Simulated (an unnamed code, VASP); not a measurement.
# ScGaSe: VASP beside the unnamed code

INCAR

```
SYSTEM = ScGaSe
PREC     = Accurate       ! precision mode
ENCUT    = 600            ! plane-wave cutoff, eV
EDIFF    = 1E-6           ! SCF threshold, eV
ISMEAR   = 0              ! smearing method
SIGMA    = 0.1            ! smearing width, eV
LREAL    = .False.        ! projectors in reciprocal space
LASPH    = .True.         ! aspherical terms in the spheres
NELM     = 100            ! most SCF steps
ALGO     = Normal         ! electronic algorithm
ISIF     = 3              ! what is computed and relaxed
LWAVE    = .False.        ! write WAVECAR
LCHARG   = .False.        ! write CHGCAR
GGA      = PE             ! functional
IBRION   = 2              ! ionic algorithm
NSW      = 100            ! ionic steps
EDIFFG   = -0.01          ! ionic threshold
```

The input KPOINTS:

```
regular mesh
0
Gamma
  12 12 10
  0 0 0
```

Contents of POSCAR:

```
ScGaSe
1.0
    4.0917753029      0.0000000000      0.0000000000
    0.0000000000      4.0917753029      0.0000000000
    0.0000000000      0.0000000000      4.9995385204
Sc Ga Se
1 1 1
Direct
    0.5000000000      0.5000000000      0.0000000000
    0.0000000000      0.0000000000      0.0000000000
    0.5000000000      0.5000000000      0.5000000000
```

Input for the unnamed code:

```yaml
crystal:
  lattice:
    - [4.0917753029, 0.0, 0.0]
    - [0.0, 4.0917753029, 0.0]
    - [0.0, 0.0, 4.9995385204]
  atoms:
    - { symbol: Sc, position: [0.5, 0.5, 0.0] }
    - { symbol: Ga, position: [0.0, 0.0, 0.0] }
    - { symbol: Se, position: [0.5, 0.5, 0.5] }
basis:
  ecutwfc: 420
kpoints:
  mp_grid: { grid: [12, 12, 10] }
hamiltonian:
  xc: pbe
scf:
  occupations: { method: gaussian, width: 0.1 }
output:
  forces: true
  stress: true
  eigenvalues: true
relax:
  adjacent_minimum: "off"
  f_tol: 0.01
  max_steps: 80
  cell: { stress_tol: 0.05 }
```

Alike in both runs: task relaxation of cell and atoms; functional PBE; k mesh 12 × 12 × 10; occupations gaussian, width 0.1 eV; no spin polarisation.

|  | VASP | unnamed code |
| --- | --- | --- |
| version | VASP 6.6.1 | unnamed code |
| potentials or method | VASP PAW PBE potentials, release 64 (Sc_sv, Ga_d, Se) | scalar-relativistic, plane waves, PAW |
| plane-wave cutoff (eV) | 600 | 420 |
| valence electrons in the cell | 30 | 40 |

```tsv
	VASP	unnamed code	unnamed code less VASP
gap on the k mesh at the Fermi level, each at its own relaxed structure (eV)	none	none	-
relaxed volume (Å³/atom)	28.17	28.09	-0.081
relaxed length of the cell vector where the two differ most in proportion (Å)	5.004	4.998	-0.0060
```

A gap of «none» marks a metal or a gap that the smearing closes. VASP's potentials hold 30 valence electrons a cell and the unnamed code's 40, so a difference there can come from the potentials and not from the codes.

How long it took:

|  | VASP | unnamed code |
| --- | --- | --- |
| wall time | not given | 116 s |
| run on | 1 core | 1 thread |
| processor | AMD EPYC 7R13 (Zen 3) | Intel Xeon at 2.5 GHz (Skylake/Cascade Lake) |
| launch command | `mpirun -np 1 vasp_std > vasp.out` | `dft run input.yaml --threads 1 --pin off --max-ram 2560MiB --backend cpu --events-out ev --progress --plain --runs-dir out` |

Each run was timed once on a host shared with other jobs, which can slow it. The unnamed code's time covers its whole relaxation, of 3 steps. The unnamed code was a development build. These times show the scale of the cost.
